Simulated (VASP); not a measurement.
Input of a VASP 6.6.1 run:

INCAR

```
PREC     = Accurate       # precision mode
ENCUT    = 500            # plane-wave cutoff, eV
EDIFF    = 1E-6           # SCF threshold, eV
ISMEAR   = 0              # smearing method
SIGMA    = 0.01           # smearing width, eV
LREAL    = F              # projectors in reciprocal space
LASPH    = T              # aspherical terms in the spheres
NELM     = 120            # most SCF steps
ALGO     = Normal         # electronic algorithm
ISIF     = 2              # what is computed and relaxed
LWAVE    = F              # write WAVECAR
LCHARG   = T              # write CHGCAR
LELF     = T              # ELF
LVHAR    = T            
NBANDS   = 26             # bands
GGA_COMPAT= F
```

The input KPOINTS:

```
Automatic mesh
0
Gamma
  4 4 4
```

The input POSCAR:

```
SiGe
1.0
    1.9627184946      1.1331760512      6.4105976058
   -1.9627184946      1.1331760512      6.4105976058
    0.0000000000     -2.2663521024      6.4105976058
Si Ge
2 2
Direct
    0.1861189418      0.1861189418      0.1861189418
    0.8138810582      0.8138810582      0.8138810582
    0.6889769731      0.6889769731      0.6889769731
    0.3110230269      0.3110230269      0.3110230269
```

Potentials or basis: VASP PAW LDA potentials, release 64 (Si, Ge_d).

Launch:

```sh
$ cat potpaw_LDA.64/Si/POTCAR potpaw_LDA.64/Ge_d/POTCAR > POTCAR
$ mpirun -np 1 vasp_std > vasp.out
```

(1) What does it give for the largest force?

(2) What does it give for the pressure?

Answers

(1) 0.011 eV/Å.

(2) -1.9 GPa.

Caveat: the k points lie up to 0.47 Å⁻¹ apart.

Timing: the LDA single point behind this (4 atoms in its input) took 70 s on one MPI rank of Intel Xeon (Emerald Rapids). The host was shared, so the time is rough.
